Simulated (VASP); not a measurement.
A run of VASP 6.6.1 is set up as follows.

Contents of INCAR:

```
ALGO = Normal
EDIFF = 1E-6
EDIFFG = -0.001
ENCUT = 600
GGA = PE
IBRION = 2
ISIF = 3
ISMEAR = 0
LASPH = T
LCHARG = F
LREAL = F
LWAVE = F
NELM = 60
NSW = 80
PREC = Accurate
SIGMA = 0.01
```

File KPOINTS:

```
k-points
0
Gamma
  9 9 6
```

POSCAR

```
AlN
1.0
    3.1130000000      0.0000000000      0.0000000000
   -1.5565000000      2.6959370820      0.0000000000
    0.0000000000      0.0000000000      4.9810000000
Al N
2 2
Direct
    0.3333333333      0.6666666667      0.0000000000
    0.6666666667      0.3333333333      0.5000000000
    0.3333333333      0.6666666667      0.3800000000
    0.6666666667      0.3333333333      0.8800000000
```

Potentials or basis: VASP PAW PBE potentials, release 64 (Al, N).

Run with:

```bash
$ cat potpaw_PBE.64/Al/POTCAR potpaw_PBE.64/N/POTCAR > POTCAR
$ mpirun -np 1 vasp_std > vasp.out
```

Q: What does it give for the relaxed volume?

A: 10.62 Å³/atom.

Q: Predict the band gap on the k mesh.

A: 4.06 eV.

Q: What does it give for the space group after relaxing (to 0.1 Å)?

A: P6_3mc (No. 186).

Q: What does it give for the relaxed cell?

A: a = 3.128 Å, b = 3.128 Å, c = 5.015 Å, α = 90.00°, β = 90.00°, γ = 120.00°.

The path:
```
step  energy change (eV)  largest force (eV/Å)  pressure (GPa)  volume (Å³)
   1              0.0000                0.1290            3.35        41.80
   2             -0.0017                0.0910           -2.80        43.14
   3             -0.0083                0.0042            0.02        42.50
   4             -0.0083                0.0019           -0.06        42.51
   5             -0.0083                0.0055            0.03        42.49
   6             -0.0083                0.0055            0.04        42.49
   7             -0.0083                0.0053            0.03        42.49
   8             -0.0083                0.0014            0.01        42.50
   9             -0.0083                0.0024           -0.02        42.50
  10             -0.0083                0.0004           -0.01        42.50
  11             -0.0083                0.0006            0.00        42.50
```

A k mesh can miss the band edges. Zero-point motion and thermal expansion aren't in these numbers.

The PBE cell relaxation behind this (4 atoms in its input) needed 1.8 min (wall time) on one MPI rank of virtual AMD Turin. The host was shared with other jobs.
